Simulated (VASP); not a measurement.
Write the native input for VASP 6.6.1 that does the following.

```
Task                   : molecular dynamics
Functional             : PBE
Dispersion             : D3(BJ)
Potentials or basis    : VASP PAW PBE potentials, release 64 (O, H, Ag, F)
Cutoff                 : 440 eV
k mesh                 : 1 × 1 × 1
Occupations            : fermi-dirac, width 0.02 eV
Spin                   : no spin polarisation
Dipole correction      : no
Further INCAR settings : PREC = Normal; ALGO = Normal; EDIFF = 1e-05; NBANDS = 49; ISYM = 0; MAXMIX = 40; IBRION = 0; POTIM = 0.75; NSW = 40
```

The structure of AgH12O6F lies in POSCAR:

```
AgH12O6F
1.0
    6.0731780000      0.0000000000      0.0000000000
    0.0000000000      6.0731780000      0.0000000000
    0.0000000000      0.0000000000      6.0731780000
O H Ag F
6 12 1 1
Direct
    0.7833331300      0.7457705300      0.7944858700
    0.2676287800      0.8724159500      0.9327451500
    0.6842694500      0.5166514400      0.4190886300
   -0.0432245400      0.9030232400      0.2691455400
    0.3457722200      0.2923769100      0.2619823600
    0.9733729400      0.3597192100      0.9400807600
    0.9467780900      0.7593953500      0.7875300000
    0.7452470100      0.6657799400      0.6393955000
    0.2717636600      0.9726268100      0.7940189100
    0.4071821600      0.7798852700      0.9195778500
    0.7559138900      0.6233781700      0.3242463400
    0.5502587500      0.4442175900      0.3338051300
    0.0843898100      0.8883503800      0.1767881600
    0.0010261000      0.9822443400      0.3987382400
    0.2598863600      0.2157192000      0.3824388800
    0.2341334900      0.3411277800      0.1485585200
    0.9090552500      0.5018755900      0.9012108300
    1.0221359700      0.2830090800      0.8081369600
    0.6592464500      0.0863495900      0.1125746600
    0.1668514200      0.1404398300      0.5953841700
```

These files were run (other wordings do the same):

INCAR

```
ALGO     = Normal         # electronic algorithm
EDIFF    = 1E-5           # SCF threshold, eV
ENCUT    = 440            # plane-wave cutoff, eV
GGA      = PE             # functional
GGA_COMPAT= F            
IBRION   = 0              # ionic algorithm
ISIF     = 2              # what is computed and relaxed
ISMEAR   = -1             # smearing method
ISYM     = 0            
IVDW     = 12             # dispersion correction
LASPH    = T              # aspherical terms in the spheres
LCHARG   = T              # write CHGCAR
LREAL    = F              # projectors in reciprocal space
LWAVE    = F              # write WAVECAR
MAXMIX   = 40           
MDALGO   = 2            
NBANDS   = 49             # bands
NELM     = 120            # most SCF steps
NELMIN   = 4            
NSW      = 40             # ionic steps
POTIM    = 0.75           # step
PREC     = Normal         # precision mode
RANDOM_SEED= 825559 0 0   
SIGMA    = 0.02           # smearing width, eV
SMASS    = 0            
TEBEG    = 350.0        
TEEND    = 350.0
```

KPOINTS

```
k-points
0
Gamma
  1 1 1
```

Potentials or basis: VASP PAW PBE potentials, release 64 (O, H, Ag, F).

The run is started by

```console
$ cat potpaw_PBE.64/O/POTCAR potpaw_PBE.64/H/POTCAR potpaw_PBE.64/Ag/POTCAR potpaw_PBE.64/F/POTCAR > POTCAR
$ mpirun -np 1 vasp_gam > vasp.out
```

Results of the run:

| Item | Value |
| --- | --- |
| Dispersion energy per atom | -0.046 eV |

Caveat: the k points lie up to 1.03 Å⁻¹ apart, too coarse for converged energies, forces and pressures.

It took 7.3 min on 1 thread of Intel Xeon 8481C, on a shared host, peak memory 0.23 GiB.
